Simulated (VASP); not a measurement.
Wanted: the native input for a VASP 6.6.1 run.

- Task: single point
- Functional: LDA
- Potentials or basis: VASP PAW LDA potentials, release 64 (Al, O)
- Cutoff: 600 eV
- k mesh: 8 × 8 × 8
- Occupations: fermi-dirac, width 0.05 eV
- Spin: no spin polarisation
- Dipole correction: no
- Further INCAR settings: ALGO = Normal; EDIFF = 1e-06; NBANDS = 20

The structure of Al2O3 lies in POSCAR:

```
Al2O3
1.0
    1.4858345700      0.8578468800      5.8838016529
   -1.4858345700      0.8578468800      5.8838016529
    0.0000000000     -1.7156947500      5.8838016529
Al O
2 3
Direct
    0.8070610000      0.8070610000      0.8070610000
    0.3067400000      0.3067400000      0.3067400000
    0.9718270000      0.9718270000      0.9718270000
    0.4178760000      0.4178760000      0.4178760000
    0.1934950000      0.1934950000      0.1934950000
```

The input as run:

INCAR

```
SYSTEM = Al2O3
PREC = Accurate ; ENCUT = 600
EDIFF = 1E-6 ; ISMEAR = -1
SIGMA = 0.05 ; LREAL = .False.
LASPH = .True. ; NELM = 120
ALGO = Normal ; ISIF = 2
LWAVE = .False. ; LCHARG = .False.
GGA = CA ; NBANDS = 20
GGA_COMPAT = .False.
```

KPOINTS

```
regular mesh
0
Gamma
  8 8 8
  0 0 0
```

Potentials or basis: VASP PAW LDA potentials, release 64 (Al, O).

Launch:

```bash
$ cat potpaw_LDA.64/Al/POTCAR potpaw_LDA.64/O/POTCAR > POTCAR
$ mpirun -np 1 vasp_std > vasp.out
```

It gave:

```yaml
Pressure: -2.3 GPa
Largest_force: 0.120 eV/Å
Band_gap_on_the_k_mesh: 4.33 eV
```

Caveat: the stress differs along the axes, from -11 to 2 GPa.

Wall time 3.2 min on 1 thread of Intel(R) Xeon(R) Processor (Emerald Rapids) (shared host), peak memory 0.29 GiB.
